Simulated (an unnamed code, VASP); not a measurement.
## Two plane-wave programs on TaCuN2

File POSCAR:

```
TaCuN2
1.0
    1.5680000000      0.9052850000      5.8126670000
   -1.5680000000      0.9052850000      5.8126670000
    0.0000000000     -1.8105700000      5.8126670000
Ta Cu N
1 1 2
Direct
    0.5000000000      0.5000000000      0.5000000000
    0.0000000000      0.0000000000      0.0000000000
    0.1190000000      0.1190000000      0.1190000000
    0.8810000000      0.8810000000      0.8810000000
```

INCAR.step1

```
SYSTEM = TaCuN2
PREC = Accurate ; ENCUT = 660
ISMEAR = 0 ; SIGMA = 0.01
LREAL = .False. ; LASPH = .True.
NELM = 120 ; NBANDS = 24
GGA = PE ; ALGO = Normal
EDIFF = 1E-5 ; LWAVE = .True.
LCHARG = .False. ; GGA_COMPAT = .False.
```

INCAR.step2

```
SYSTEM = TaCuN2
PREC = Accurate ; ENCUT = 660
EDIFF = 1E-6 ; ISMEAR = 0
SIGMA = 0.01 ; LREAL = .False.
LASPH = .True. ; NELM = 120
ALGO = Normal ; ISIF = 2
LWAVE = .False. ; LCHARG = .False.
METAGGA = R2SCAN ; LMIXTAU = .True.
NBANDS = 24 ; ISTART = 1
GGA_COMPAT = .False.
```

KPOINTS

```
Automatic mesh
0
Gamma
  5 5 5
  0 0 0
```

Input for the unnamed code:

```yaml
crystal:
  lattice:
    - [1.568, 0.905285, 5.812667]
    - [-1.568, 0.905285, 5.812667]
    - [0.0, -1.81057, 5.812667]
  atoms:
    - { symbol: Ta, position: [0.5, 0.5, 0.5] }
    - { symbol: Cu, position: [0.0, 0.0, 0.0] }
    - { symbol: "N", position: [0.119, 0.119, 0.119] }
    - { symbol: "N", position: [0.8809999999999999, 0.881, 0.881] }
accuracy: low
basis:
  ecutwfc: 630.0
  ecutrho_ratio: 8
kpoints:
  mp_grid:
    grid: [5, 5, 5]
hamiltonian:
  xc: r2scan
scf:
  max_iter: 200
  self_checks: high
  convergence:
    dr2_threshold: 1.0e-08
  lower_state_search: light
  mixing:
    algorithm: broyden
  occupations:
    method: fixed
output:
  eigenvalues: true
```

Alike in both runs: task single point; functional r2SCAN; k mesh 5 × 5 × 5; no spin polarisation.

|  | VASP | unnamed code |
| --- | --- | --- |
| version | VASP 6.6.1 | unnamed code |
| potentials or method | VASP PAW PBE potentials, release 64 (Ta_pv, Cu, N), cutoff 660 eV | plane waves, PAW |
| occupations | gaussian, width 0.01 eV | fixed |
| valence electrons in the cell | 32 | 42 |

|  | VASP | unnamed code | unnamed code less VASP |
| --- | --- | --- | --- |
| gap on the k mesh at the Fermi level (eV) | 1.43 | 1.44 | +0.004 |

VASP's potentials were made for PBE, not for r2SCAN. VASP's potentials hold 32 valence electrons a cell and the unnamed code's 42, so a difference there can come from the potentials and not from the codes.

The k mesh is coarse, so the values compare programs but aren't converged. Neither program's run includes spin-orbit coupling.
